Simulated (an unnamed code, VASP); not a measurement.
# Mg3Sb2: VASP beside the unnamed code

Contents of INCAR:

```
SYSTEM = Mg3Sb2
PREC = Accurate
ENCUT = 600
EDIFF = 1E-6
ISMEAR = -1
SIGMA = 0.05
LREAL = .FALSE.
LASPH = .TRUE.
NELM = 120
ALGO = Normal
ISIF = 2
LWAVE = .FALSE.
LCHARG = .FALSE.
GGA = PE
NBANDS = 16
GGA_COMPAT = .FALSE.
```

The input KPOINTS:

```
regular mesh
0
G
  7 7 4
  0 0 0
```

File POSCAR:

```
Mg3Sb2
1.0
    4.6422963883      0.0000000000      0.0000000000
   -2.3211481942      4.0203466041      0.0000000000
    0.0000000000      0.0000000000      7.3393267213
Sb Mg
2 3
Direct
    0.6666666667      0.3333333333      0.7650000000
    0.3333333333      0.6666666667      0.2350000000
    0.0000000000      0.0000000000      0.0000000000
    0.6666666667      0.3333333333      0.3700000000
    0.3333333333      0.6666666667      0.6300000000
```

input.yaml

```yaml
crystal:
  lattice:
    - [4.6422963883, 0.0, 0.0]
    - [-2.3211481942, 4.0203466041, 0.0]
    - [0.0, 0.0, 7.3393267213]
  atoms:
    - { symbol: Sb, position: [0.6666666667, 0.3333333333, 0.765] }
    - { symbol: Sb, position: [0.3333333333, 0.6666666667, 0.235] }
    - { symbol: Mg, position: [0.0, 0.0, 0.0] }
    - { symbol: Mg, position: [0.6666666667, 0.3333333333, 0.37] }
    - { symbol: Mg, position: [0.3333333333, 0.6666666667, 0.63] }
kpoints:
  mp_grid: { grid: [7, 7, 4] }
scf:
  occupations: { method: fermi_dirac, width: 0.05 }
hamiltonian:
  xc: pbe
  pseudopotentials: { kind: all_electron, lapw: { basis_error: 0.001 } }
output:
  forces: true
  stress: true
  eigenvalues: true
```

Change from the starting cell: volume scaled by 1.04.

Alike in both runs: task single point; functional PBE; k mesh 7 × 7 × 4; occupations fermi-dirac, width 0.05 eV; no spin polarisation.

|  | VASP | unnamed code |
| --- | --- | --- |
| version | VASP 6.6.1 | unnamed code |
| potentials or method | VASP PAW PBE potentials, release 64 (Sb, Mg), cutoff 600 eV | all-electron LAPW, scalar-relativistic |

The unnamed code gave:

| Quantity | Value |
| --- | --- |
| gap on the k mesh at the Fermi level (eV) | 0.30 |
| least direct gap on the mesh (eV) | 0.96 |
| pressure (GPa) | -0.8 |
| traceless stress, the component that is largest in VASP (GPa) | 0.45 |
| rms of the force components (eV/Å) | 0.137 |

Task: Which values does VASP return?

Result: gap on the k mesh at the Fermi level (eV): 0.29; least direct gap on the mesh (eV): 0.96; pressure (GPa): -0.8; traceless stress, the component that is largest in VASP (GPa): 0.46; rms of the force components (eV/Å): 0.141.

Atom by atom the forces differ by 0.005 eV/Å (rms over components). The unnamed code ran all-electron here, and VASP with PAW potentials.

Neither program's run includes spin-orbit coupling.

Cost of the runs:

|  | VASP | unnamed code |
| --- | --- | --- |
| wall time | not given | 8.5 s |
| run on | 1 core | 4 threads |
| processor | Intel Xeon 6975P-C (Granite Rapids) | Intel Xeon Platinum 8259CL (Skylake/Cascade Lake) |
| launch command | `mpirun -np 1 vasp_std > vasp.out` | `dft run input.yaml --threads 4 --pin off --max-ram 12288MiB --backend cpu --events-out ev --progress --plain --runs-dir out` |

Each time is that of a single run on a shared host, so it is rough. A time includes anything else that the run computed. The unnamed code was a development build. These times show the scale of the cost.
